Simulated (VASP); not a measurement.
# SiGe (P1) in VASP: single point with PBE

Aim: the single point of SiGe with PBE.

Everything below comes from runs of VASP 6.6.1. Logs are shortened: lines on timing, memory, paths and dates and some standing lists are left out, and cuts for length are marked.

**1. The cell of the first run**

The typed cell holds 16 atoms: a = 7.372 Å, b = 7.372 Å, c = 6.131 Å, α = 90.00°, β = 90.00°, γ = 120.00°.

**2. Single point, PBE**

File INCAR:

```
  ALGO = Normal
  EDIFF = 1E-6
  ENCUT = 520
  GGA = PE
  ISIF = 2
  ISMEAR = -1
  LASPH = T
  LCHARG = F
  LREAL = Auto
  LWAVE = F
  NBANDS = 86
  NELM = 80
  PREC = Accurate
  SIGMA = 0.086
```

File KPOINTS:

```
k-points
0
Gamma
  3 3 3
```

File POSCAR:

```
SiGe
1.0
    7.3724875181     -0.0000000001      0.0000000000
   -3.6862437590      6.3847614798      0.0000000000
    0.0000000000      0.0000000000      6.1306785651
Ge Si
8 8
Direct
   -0.0341868573     -0.0282257999     -0.0051208035
    0.0369435863      0.0201839960      0.5151069276
   -0.0441313247      0.4554762162     -0.0268043738
    0.0321276619      0.5125455368      0.5057174287
    0.5120905888      0.0013161024     -0.0469876209
    0.4777238423      0.0012221287      0.5055888948
    0.5444857387      0.5562267300      0.0149728940
    0.5037917201      0.4994444992      0.5018591282
    0.1342588827      0.3160713218      0.2396974469
    0.3299214622      0.2015414365      0.8222818969
    0.1646624960      0.8135610103      0.2473735956
    0.3215570925      0.6447377890      0.7832942062
    0.6486873655      0.3116542421      0.2497721881
    0.8319111521      0.1535518599      0.7155852249
    0.6591854649      0.8562568887      0.2977813925
    0.8352209997      0.6555864324      0.7364537142
```

Potentials or basis: VASP PAW PBE potentials, release 64 (Ge_d, Si).

Command:

```bash
cat potpaw_PBE.64/Ge_d/POTCAR potpaw_PBE.64/Si/POTCAR > POTCAR
mpirun -np 1 vasp_std > vasp.out
```

OUTCAR:

```text
EDIFF = 1E-6
   ENCUT = 520
   GGA = PE
   ISIF = 2
   ISMEAR = -1
   LASPH = T
   LREAL = Auto
   NELM = 80
   PREC = Accurate

 ion  position               nearest neighbor table
   1  0.966  0.972  0.995-  16 2.57  10 2.58  14 2.65   9 2.66  15 2.71  11 2.76
   2  0.037  0.020  0.515-  14 2.50   9 2.56  10 2.67  16 2.70  11 2.71  15 2.76
   3  0.956  0.455  0.973-  14 2.50  16 2.53  13 2.59   9 2.61  12 2.61  11 2.85   4 2.91
   4  0.032  0.513  0.506-  11 2.49  12 2.51   9 2.53  16 2.60  14 2.63  13 2.91   3 2.91
   5  0.512  0.001  0.953-  12 2.50  14 2.51  10 2.57  13 2.69   6 2.75  15 2.82  11 2.86
   6  0.478  0.001  0.506-  15 2.45  13 2.53  11 2.56  14 2.61   5 2.75  12 2.85  10 2.96
   7  0.544  0.556  0.015-  12 2.49  16 2.54  10 2.57  15 2.60  13 2.70   9 2.97
   8  0.504  0.499  0.502-  16 2.56  15 2.60  13 2.63  12 2.71  10 2.74   9 2.85
   9  0.134  0.316  0.240-   4 2.53   2 2.56   3 2.61   1 2.66   8 2.85   7 2.97
  10  0.330  0.202  0.822-   7 2.57   5 2.57   1 2.58   2 2.67   8 2.74   6 2.96
  11  0.165  0.814  0.247-   4 2.49   6 2.56   2 2.71   1 2.76   3 2.85   5 2.86
  12  0.322  0.645  0.783-   7 2.49   5 2.50   4 2.51   3 2.61   8 2.71   6 2.85
  13  0.649  0.312  0.250-   6 2.53   3 2.59   8 2.63   5 2.69   7 2.70   4 2.91
  14  0.832  0.154  0.716-   2 2.50   3 2.50   5 2.51   6 2.61   4 2.63   1 2.65
  15  0.659  0.856  0.298-   6 2.45   7 2.60   8 2.60   1 2.71   2 2.76   5 2.82
  16  0.835  0.656  0.736-   3 2.53   7 2.54   8 2.56   1 2.57   4 2.60   2 2.70

  LATTYP: Found a hexagonal cell.
 ALAT       =     7.3724875181
 C/A-ratio  =     0.8315617422

  Lattice vectors:

 A1 = (   7.3724875181,  -0.0000000001,   0.0000000000)
 A2 = (  -3.6862437590,   6.3847614798,   0.0000000000)
 A3 = (   0.0000000000,   0.0000000000,   6.1306785651)

Analysis of symmetry for initial positions (statically):
=====================================================================
 Subroutine PRICEL returns:
 Original cell was already a primitive cell.

 Routine SETGRP: Setting up the symmetry group for a
 hexagonal supercell.

 Subroutine GETGRP returns: Found  1 space group operations
 (whereof  1 operations were pure point group operations)
 out of a pool of 24 trial point group operations.

The static configuration has the point symmetry C_1 .

Analysis of symmetry for dynamics (positions and initial velocities):
=====================================================================
 Subroutine PRICEL returns:
 Original cell was already a primitive cell.

 Routine SETGRP: Setting up the symmetry group for a
 hexagonal supercell.

[... 121 lines left out ...]
   EDIFF  = 0.1E-05   stopping-criterion for ELM
   LREAL  =      T    real-space projection
   EDIFFG = 0.1E-04   stopping-criterion for IOM
   NSW    =      0    number of steps for IOM
   IBRION =     -1    ionic relax: 0-MD 1-quasi-New 2-CG
   NFREE  =      0    steps in history (QN), initial steepest desc. (CG)
   ISIF   =      2    stress and relaxation
   ISYM   =      2    0-nonsym 1-usesym 2-fastsym
   POTIM  = 0.5000    time-step for ionic-motion
   TEBEG  =    0.0;   TEEND  =   0.0 temperature during run
   PSTRESS=    0.0 pullay stress
   NELECT =     144.0000    total number of electrons
   NUPDOWN=      -1.0000    fix difference up-down
   EMIN   =  10.00;   EMAX   =-10.00  energy-range for DOS
   EFERMI =   0.00;   METHOD = LEGACY
   ISMEAR =    -1;   SIGMA  =   0.09  broadening in eV -4-tet -1-fermi 0-gaus
   EFERMI_NEDOS =   21; number of points for ismear=-14 and -15
   IALGO  =     38    algorithm
   IMIX   =      4    mixing-type and parameters
     AMIX     =   0.40;   BMIX     =  1.00
     AMIX_MAG =   1.60;   BMIX_MAG =  1.00
  volume/ion in A,a.u.               =      18.04       121.71
  Fermi-wavevector in a.u.,A,eV,Ry     =   1.298494  2.453798 22.940597  1.686086
  Thomas-Fermi vector in A             =   2.429819
   LORBIT       =      0    0 simple, 1 ext, 2 COOP (PROOUT), +10 PAW based schemes
   GGA     = PE    functional components
[... 5 lines left out ...]
 non-spin polarized calculation
  energy-cutoff  :      520.00
  volume of cell :      288.58
 maximum number of plane-waves:      7794
   NGX = 27   NGY = 27   NGZ = 23

 number of electron     144.0000009 magnetization

 Free energy of the ion-electron system (eV)
  ---------------------------------------------------
  ext. energy  EPLUGINS =         0.00000000
  ---------------------------------------------------
  free energy    TOTEN  =       -72.28870373 eV

  energy without entropy =      -72.15893664  energy(sigma->0) =      -72.22382018

 E-fermi :   7.1309     XC(G=0): -10.7756

 val. band max:        7.1038509634   @ k =   0.0000   0.0000   0.3333
 cond. band min:       7.1375404251   @ k =   0.0000   0.0000   0.3333
 fundamental gap:      0.0336894618
 Fermi energy:         7.1308547537

 k-point     1 :       0.0000    0.0000    0.0000
  band No.  band energies     occupation
      1     -17.5580      2.00000
      2     -17.5339      2.00000
      3     -17.5306      2.00000
      4     -17.5259      2.00000
      5     -17.5244      2.00000
      6     -17.5147      2.00000
[... 1207 lines left out ...]
     83      10.6387      0.00000
     84      10.7137      0.00000
 [bands above 84 left out]

------------------------ aborting loop because EDIFF is reached ----------------------------------------

  FORCE on cell =-STRESS in cart. coord.  units (eV):
  Direction    XX          YY          ZZ          XY          YZ          ZX
  --------------------------------------------------------------------------------------
  -------------------------------------------------------------------------------------
  Total        4.7919000      5.2897040      5.1477785     -0.0486753      0.2389003     -0.6376675
  in kB       26.6042521     29.3680212     28.5800617     -0.2702414      1.3263557     -3.5402797
  external PRESSURE =      28.1841117 kB  Pullay stress =       0.0000000 kB

 VOLUME and BASIS-vectors are now :
 -----------------------------------------------------------------------------
  energy-cutoff  :      520.00
  volume of cell :      288.58
      direct lattice vectors                 reciprocal lattice vectors
     7.372487518 -0.000000000  0.000000000     0.135639429  0.078311461  0.000000000
    -3.686243759  6.384761480  0.000000000     0.000000000  0.156622922  0.000000000
     0.000000000  0.000000000  6.130678565     0.000000000  0.000000000  0.163114081

 POSITION                                       TOTAL-FORCE (eV/Angst)
 -----------------------------------------------------------------------------------
      3.53825      6.20455      6.09928         0.259086      0.102163      0.415545
      0.19796      0.12887      3.15795         0.230932     -0.439526     -0.309468
      5.36813      2.90811      5.96635         0.198131      0.271564      0.563255
     -1.65251      3.27248      3.10039        -0.337955     -0.276163     -0.480963
      3.77053      0.00840      5.84261        -0.579070     -0.063744      0.746476
      3.51751      0.00780      3.09960        -0.445371      0.118897     -0.080901
[... 8 lines left out ...]
      1.70347      5.46700      1.82560         0.659187     -0.147438     -0.300486
      3.74101      4.18576      4.51496        -0.008565      0.278648     -0.235928
 -----------------------------------------------------------------------------------
    total drift:                                0.000244     -0.000042      0.001336

  FREE ENERGIE OF THE ION-ELECTRON SYSTEM (eV)
  ---------------------------------------------------
  free  energy   TOTEN  =       -72.2887037299 eV

  energy  without entropy=      -72.1589366383  energy(sigma->0) =      -72.22382018
```

stdout:

```text
POSCAR found type information on POSCAR GeSi
 POSCAR found :  2 types and      16 ions
 scaLAPACK will be used
 LDA part: xc-table for (Slater+PW92), standard interpolation
 POSCAR, INCAR and KPOINTS ok, starting setup
 FFT: planning ... GRIDC
 FFT: planning ... GRID_SOFT
 FFT: planning ... GRID
 WAVECAR not read
 entering main loop
```

Wall time 9.2 min (1 thread of AMD EPYC 7R43 (Zen 3), shared host); peak memory 0.45 GiB.

Results:

```
Free energy            : -72.2887 eV
Pressure               : 2.8 GPa
Largest force          : 0.947 eV/Å
Band gap on the k mesh : zero (bands 72 and 73 overlap by 1.07 eV)
```

Forces on the atoms (eV/Å):
```
Ge   0.259  0.102  0.416
Ge   0.231 -0.440 -0.309
Ge   0.198  0.272  0.563
Ge  -0.338 -0.276 -0.481
Ge  -0.579 -0.064  0.746
Ge  -0.445  0.119 -0.081
Ge  -0.244 -0.556  0.431
Ge  -0.244 -0.186  0.098
Si   0.636  0.271  0.002
Si   0.194 -0.234 -0.367
Si  -0.329  0.319 -0.374
Si  -0.029  0.079 -0.237
Si   0.056  0.400  0.085
Si  -0.016  0.063  0.044
Si   0.659 -0.147 -0.300
Si  -0.009  0.279 -0.236
```

Caveat: the atoms stand as in a frame of molecular dynamics.
